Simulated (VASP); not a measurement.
# LiBe16 (a cell with a defect) in VASP: a series of runs

Runs on LiBe16 (a cell with a defect). Level: r2SCAN. Tasks: single point.

All numbers are computed with VASP 6.6.1; they aren't measurements. Logs are shortened: lines on timing, memory, paths and dates and some standing lists are left out, and cuts for length are marked.

## Step 1: The cell of the first run

The cell holds a defect, 17 atoms: a = 4.580 Å, b = 3.966 Å, c = 7.177 Å, α = 90.00°, β = 90.00°, γ = 90.00°.

## Step 2: Single point, r2SCAN

POSCAR reads:

```
LiBe16
1.0
   -2.2900000000     -3.9663960000      0.0000000000
    3.4350000000     -1.9831980000      0.0000000000
    0.0000000000      0.0000000000      7.1768600000
Be Li
16 1
Direct
    0.7562579139      0.4349160474     -0.0038700769
    0.5069380275      0.2957869237      0.2428839353
    0.7555362572      0.4343051030      0.4894572278
    0.4785425553      0.4907733484      0.7404410843
    0.5140157999     -0.0609274580     -0.0036251230
    0.2602430700      0.8061675779      0.2427461313
    0.5125524996     -0.0610817397      0.4913686487
    0.2828478645      0.8862394788      0.7439859493
    0.2457393807      0.4838565304     -0.0039875377
    0.0107218368      0.3001883570      0.2422896643
    0.2435829717      0.4861665226      0.4873100492
    0.0756537141      0.2894937424      0.7418961774
    0.0091179901     -0.0197259979     -0.0035934935
    0.7653728435      0.7915332785      0.2433030601
    0.0094532029     -0.0188035416      0.4891492937
    0.6934678271      1.1075217828      0.7443524048
   -0.1227864119      0.6990172101      0.7425392163
```

INCAR.step1 reads:

```
PREC = Accurate
ENCUT = 520
ISMEAR = 0
SIGMA = 0.1
LREAL = Auto
LASPH = True
NELM = 80
NBANDS = 32
GGA = PE
ALGO = Normal
EDIFF = 1E-4
LWAVE = True
LCHARG = False
```

INCAR.step2 reads:

```
PREC = Accurate
ENCUT = 520
EDIFF = 1E-7
ISMEAR = 0
SIGMA = 0.1
LREAL = Auto
LASPH = True
NELM = 80
ALGO = Normal
ISIF = 2
LWAVE = False
LCHARG = False
METAGGA = R2SCAN
LMIXTAU = True
NBANDS = 32
ISTART = 1
```

KPOINTS reads:

```
Automatic mesh
0
Gamma
  5 5 3
```

Potentials or basis: VASP PAW PBE potentials, release 64 (Be, Li_sv).

Run with:

```console
> cat potpaw_PBE.64/Be/POTCAR potpaw_PBE.64/Li_sv/POTCAR > POTCAR
> cp INCAR.step1 INCAR
> mpirun -np 1 vasp_std > vasp.out
> cp INCAR.step2 INCAR
> mpirun -np 1 vasp_std > vasp.out
```

OUTCAR:

```text
PREC = Accurate
   ENCUT = 520
   EDIFF = 1E-7
   ISMEAR = 0
   LREAL = Auto
   LASPH = True
   NELM = 80
   ISIF = 2
   METAGGA = R2SCAN
   ISTART = 1

 ion  position               nearest neighbor table
   1  0.756  0.435  0.996-  13 2.14  17 2.17   2 2.18  10 2.18  16 2.24   4 2.24   9 2.25   5 2.26
                            14 2.27   5 2.29   9 2.35
   2  0.507  0.296  0.243-   3 2.17   1 2.18   6 2.25  11 2.26   9 2.26   5 2.27  10 2.27   7 2.28
                            14 2.30  10 2.31   6 2.32  14 2.32
   3  0.756  0.434  0.489-  15 2.14  17 2.17   2 2.17  10 2.19   4 2.21  11 2.24   7 2.26  16 2.26
                            14 2.27   7 2.29  11 2.35
   4  0.479  0.491  0.740-   8 1.81  16 1.81  17 2.00  12 2.01  11 2.11   9 2.12   3 2.21   1 2.24

   5  0.514  0.939  0.996-  16 2.10   8 2.11   6 2.18   9 2.18  14 2.19   1 2.26   2 2.27  13 2.27
                             1 2.29  13 2.32
   6  0.260  0.806  0.243-  11 2.17   5 2.18   9 2.19   7 2.19  13 2.22  15 2.22   2 2.25  14 2.27
                            10 2.27  10 2.31  14 2.31   2 2.32
   7  0.513  0.939  0.491-  16 2.10   8 2.11  11 2.18   6 2.19  14 2.20   3 2.26   2 2.28  15 2.28
                             3 2.29  15 2.31
   8  0.283  0.886  0.744-   4 1.81  12 1.86  17 2.00  16 2.08   7 2.11   5 2.11  13 2.23  15 2.25
[... 9 lines left out ...]
  13  0.009  0.980  0.996-   1 2.14  10 2.17   6 2.22  17 2.22  12 2.22  14 2.22   8 2.23   9 2.25
                             9 2.27   5 2.27   5 2.32  16 2.37
  14  0.765  0.792  0.243-   5 2.19   7 2.20  15 2.22  13 2.22  10 2.25   3 2.27   6 2.27   1 2.27
                             2 2.30  10 2.31   6 2.31   2 2.32
  15  0.009  0.981  0.489-   3 2.14  10 2.18  12 2.21  17 2.22   6 2.22  14 2.22  11 2.24   8 2.25
                            11 2.27   7 2.28   7 2.31  16 2.39
  16  0.693  0.108  0.744-   4 1.81  17 1.83  12 1.89   8 2.08   5 2.10   7 2.10   1 2.24   3 2.26
                            13 2.37  15 2.39  17 2.49
  17  0.877  0.699  0.743-  16 1.83  12 1.86   8 2.00   4 2.00   3 2.17   1 2.17  15 2.22  13 2.22
                            16 2.49

  LATTYP: Found a simple orthorhombic cell.
 ALAT       =     3.9663962620
 B/A-ratio  =     1.1547004875
 C/A-ratio  =     1.8094157835

  Lattice vectors:

 A1 = (  -3.4350000000,   1.9831980000,   0.0000000000)
 A2 = (  -2.2900000000,  -3.9663960000,   0.0000000000)
 A3 = (   0.0000000000,   0.0000000000,   7.1768600000)

Analysis of symmetry for initial positions (statically):
=====================================================================
 Subroutine PRICEL returns:
 Original cell was already a primitive cell.

 Routine SETGRP: Setting up the symmetry group for a
 simple orthorhombic supercell.

 Subroutine GETGRP returns: Found  1 space group operations
 (whereof  1 operations were pure point group operations)
 out of a pool of  8 trial point group operations.

The static configuration has the point symmetry C_1 .

Analysis of symmetry for dynamics (positions and initial velocities):
=====================================================================
 Subroutine PRICEL returns:
 Original cell was already a primitive cell.

 Routine SETGRP: Setting up the symmetry group for a
 simple orthorhombic supercell.

 Subroutine GETGRP returns: Found  1 space group operations
 (whereof  1 operations were pure point group operations)
 out of a pool of  8 trial point group operations.

The dynamic configuration has the point symmetry C_1 .

 Subroutine INISYM returns: Found  1 space group operations
 (whereof  1 operations are pure point group operations),
 and found     1 'primitive' translations

----------------------------------------------------------------------------------------

                                     Primitive cell

  volume of cell :     130.3755

  direct lattice vectors                    reciprocal lattice vectors
    -2.290000000 -3.966396000  0.000000000    -0.109170306 -0.189088533  0.000000000
     3.435000000 -1.983198000  0.000000000     0.218340611 -0.126059022  0.000000000
     0.000000000  0.000000000  7.176860000     0.000000000  0.000000000  0.139336702

  length of vectors
     4.579999697  3.966396262  7.176860000     0.218340626  0.252118027  0.139336702

  position of ions in fractional coordinates (direct lattice)
     0.756257914  0.434916047  0.996129923
     0.506938027  0.295786924  0.242883935
     0.755536257  0.434305103  0.489457228
     0.478542555  0.490773348  0.740441084
     0.514015800  0.939072542  0.996374877
     0.260243070  0.806167578  0.242746131
[... 9 lines left out ...]
     0.693467827  0.107521783  0.744352405
     0.877213588  0.699017210  0.742539216

  ion indices of the primitive-cell ions
   primitive index   ion index
                 1           1
                 2           2
                 3           3
                 4           4
                 5           5
                 6           6
[... 9 lines left out ...]
                16          16
                17          17

----------------------------------------------------------------------------------------

 KPOINTS: Automatic mesh

Automatic generation of k-mesh.
 Grid dimensions read from file:
 generate k-points for:    5    5    3

 Generating k-lattice:

  Cartesian coordinates                     Fractional coordinates (reciprocal lattice)
    -0.021834061 -0.037817707  0.000000000     0.200000000  0.000000000  0.000000000
     0.043668122 -0.025211804  0.000000000     0.000000000  0.200000000  0.000000000
     0.000000000  0.000000000  0.046445567     0.000000000  0.000000000  0.333333333

  Length of vectors
     0.043668125  0.050423605  0.046445567

  Shift w.r.t. Gamma in fractional coordinates (k-lattice)
     0.000000000  0.000000000  0.000000000

 Subroutine IBZKPT returns following result:
 ===========================================

 Found     38 irreducible k-points:

 Following reciprocal coordinates:
            Coordinates               Weight
  0.000000  0.000000  0.000000      1.000000
  0.200000  0.000000  0.000000      2.000000
  0.400000  0.000000  0.000000      2.000000
  0.000000  0.200000  0.000000      2.000000
  0.200000  0.200000  0.000000      2.000000
 -0.200000  0.200000  0.000000      2.000000
[... 16 lines left out ...]
  0.200000 -0.200000 -0.333333      2.000000
 -0.200000 -0.200000  0.333333      2.000000
 [... further k-points ...]
   k-points           NKPTS =     38   k-points in BZ     NKDIM =     38   number of bands    NBANDS=     32
   number of dos      NEDOS =    301   number of ions     NIONS =     17
   total plane-waves  NPLWV =  58320
   dimension x,y,z NGX =    36 NGY =   30 NGZ =   54
   dimension x,y,z NGXF=    72 NGYF=   60 NGZF=  108
   ions per type =              16   1
   NGX,Y,Z   is equivalent  to a cutoff of  13.07, 12.57, 12.51 a.u.
   NGXF,Y,Z  is equivalent  to a cutoff of  26.13, 25.15, 25.02 a.u.
 SYSTEM =  unknown system
   PREC   = accura    normal or accurate (medium, high low for compatibility)
   ISTART =      1    job   : 0-new  1-cont  2-samecut
   ICHARG =      0    charge: 1-file 2-atom 10-const
   ISPIN  =      1    spin polarized calculation?
   LNONCOLLINEAR =      F non collinear calculations
   LSORBIT =      F    spin-orbit coupling
   LASPH  =      T    aspherical Exc in radial PAW
   ENCUT  =  520.0 eV  38.22 Ry    6.18 a.u.   8.52  7.37 13.34*2*pi/ulx,y,z
   NELM   =     80;   NELMIN=  2; NELMDL=  0     # of ELM steps
   EDIFF  = 0.1E-06   stopping-criterion for ELM
   LREAL  =      T    real-space projection
   EDIFFG = 0.1E-05   stopping-criterion for IOM
   NSW    =      0    number of steps for IOM
   IBRION =     -1    ionic relax: 0-MD 1-quasi-New 2-CG
   NFREE  =      0    steps in history (QN), initial steepest desc. (CG)
   ISIF   =      2    stress and relaxation
   ISYM   =      2    0-nonsym 1-usesym 2-fastsym
   POTIM  = 0.5000    time-step for ionic-motion
   TEBEG  =    0.0;   TEEND  =   0.0 temperature during run
   PSTRESS=    0.0 pullay stress
   NELECT =      35.0000    total number of electrons
   NUPDOWN=      -1.0000    fix difference up-down
   EMIN   =  10.00;   EMAX   =-10.00  energy-range for DOS
   EFERMI =   0.00;   METHOD = LEGACY
   ISMEAR =     0;   SIGMA  =   0.10  broadening in eV -4-tet -1-fermi 0-gaus
   EFERMI_NEDOS =   21; number of points for ismear=-14 and -15
   IALGO  =     38    algorithm
   IMIX   =      4    mixing-type and parameters
     AMIX     =   0.40;   BMIX     =  1.00
     AMIX_MAG =   1.60;   BMIX_MAG =  1.00
  volume/ion in A,a.u.               =       7.67        51.75
  Fermi-wavevector in a.u.,A,eV,Ry     =   1.056085  1.995711 15.174786  1.115315
  Thomas-Fermi vector in A             =   2.191307
   LORBIT       =      0    0 simple, 1 ext, 2 COOP (PROOUT), +10 PAW based schemes
   METAGGA = R2SCAN    functional components
   LHFCALC =     F    Hartree Fock is set to
   AEXX    =    0.0000 exact exchange contribution
   IVDW    =     0    specifies the selected vdW correction
   LEPSILON=     F    determine dielectric tensor
   LRPA    =     F    only Hartree local field effects (RPA)
 non-spin polarized calculation
 Gauss-broadening in eV      SIGMA  =   0.10
  energy-cutoff  :      520.00
  volume of cell :      130.38
 maximum number of plane-waves:      3529
 NGX is ok and might be reduce to    36

 number of electron      34.9999997 magnetization

 Free energy of the ion-electron system (eV)
  ---------------------------------------------------
  ext. energy  EPLUGINS =         0.00000000
  ---------------------------------------------------
  free energy    TOTEN  =       -66.94279953 eV

  energy without entropy =      -66.92957281  energy(sigma->0) =      -66.93618617

 E-fermi :   7.2742     XC(G=0): -11.3190

 val. band max:        7.2629851271   @ k =  -0.4000   0.2000   0.0000
 cond. band min:       7.3160006086   @ k =   0.0000   0.4000  -0.3333
 fundamental gap:      0.0530154815
 Fermi energy:         7.2741854971

 k-point     1 :       0.0000    0.0000    0.0000
  band No.  band energies     occupation
      1     -40.6803      2.00000
      2      -4.8208      2.00000
      3      -2.7275      2.00000
      4      -2.4744      2.00000
      5       0.6502      2.00000
      6       0.7436      2.00000
[... 757 lines left out ...]
     28      12.4903      0.00000
     29      12.9951      0.00000

 [... further k-points ...]

 [bands above 29 left out]

------------------------ aborting loop because EDIFF is reached ----------------------------------------

  FORCE on cell =-STRESS in cart. coord.  units (eV):
  Direction    XX          YY          ZZ          XY          YZ          ZX
  --------------------------------------------------------------------------------------
  -------------------------------------------------------------------------------------
  Total       17.1597079      9.1773343      1.8387363      0.3211563     -0.0384138     -0.0782654
  in kB      210.8746862    112.7797450     22.5961273      3.9466720     -0.4720645     -0.9617994
  external PRESSURE =     115.4168528 kB  Pullay stress =       0.0000000 kB

 VOLUME and BASIS-vectors are now :
 -----------------------------------------------------------------------------
  energy-cutoff  :      520.00
  volume of cell :      130.38
      direct lattice vectors                 reciprocal lattice vectors
    -2.290000000 -3.966396000  0.000000000    -0.109170306 -0.189088533  0.000000000
     3.435000000 -1.983198000  0.000000000     0.218340611 -0.126059022  0.000000000
     0.000000000  0.000000000  7.176860000     0.000000000  0.000000000  0.139336702

 POSITION                                       TOTAL-FORCE (eV/Angst)
 -----------------------------------------------------------------------------------
     -0.23789     -3.86214      7.14908         0.008849      0.020401      0.013326
     -0.14486     -2.59732      1.74314         0.022568     -0.015477     -0.009581
     -0.23834     -3.85807      3.51277        -0.010589      0.008501     -0.034147
      0.58994     -2.87139      5.31404         0.015206      0.023958      0.016884
      2.04862     -3.90116      7.15084         0.011330      0.023328      0.002073
      2.17323     -2.63102      1.74215        -0.005643     -0.001947     -0.008771
[... 9 lines left out ...]
     -1.21870     -2.96381      5.34211         0.054350     -0.016954     -0.015442
      0.39230     -4.86567      5.32910        -0.016065      0.012422      0.048676
 -----------------------------------------------------------------------------------
    total drift:                               -0.005636      0.019751      0.052832

  FREE ENERGIE OF THE ION-ELECTRON SYSTEM (eV)
  ---------------------------------------------------
  free  energy   TOTEN  =       -66.9427995272 eV

  energy  without entropy=      -66.9295728052  energy(sigma->0) =      -66.93618617
```

Wall time 17 min (1 thread of Intel Xeon Platinum 8488C (Sapphire Rapids), shared host); peak memory 0.3 GiB.

What came out:

```
Free energy            : -66.9428 eV
Largest force          : 0.062 eV/Å
Band gap on the k mesh : zero (an odd number of electrons rules out a gap without spin polarisation)
```

Forces in eV/Å, atoms in the order of the input:
```
Be   0.009  0.020  0.013
Be   0.023 -0.015 -0.010
Be  -0.011  0.009 -0.034
Be   0.015  0.024  0.017
Be   0.011  0.023  0.002
Be  -0.006 -0.002 -0.009
Be   0.011 -0.016 -0.008
Be   0.012 -0.028  0.006
Be   0.014 -0.003  0.011
Be  -0.013 -0.007  0.010
Be  -0.010  0.014 -0.002
Be  -0.060  0.010 -0.009
Be  -0.011 -0.008  0.010
Be  -0.007 -0.013 -0.002
Be  -0.015 -0.003 -0.028
Be   0.054 -0.017 -0.015
Li  -0.016  0.012  0.049
```

Levels at points of the mesh, in eV from the Fermi level:
```csv
k point,band 13,band 14,band 15,band 16,band 17,band 18,band 19,band 20,band 21,band 22
"(0.00, 0.00, 0.00)",-3.89,-3.52,-3.48,-1.31,0.27,0.42,0.65,0.99,1.53,1.96
```

Caveat: the cutoff is under 1.25 times the usual one of these potentials, so pressure, stress and relaxed cells hold a basis-set (Pulay) error; the PAW data sets were made with another functional, which shifts forces and pressure a little.

(Part 1 of 2 ends here.)

The gap in the log of VASP goes by the Fermi energy; the results here count the filled bands.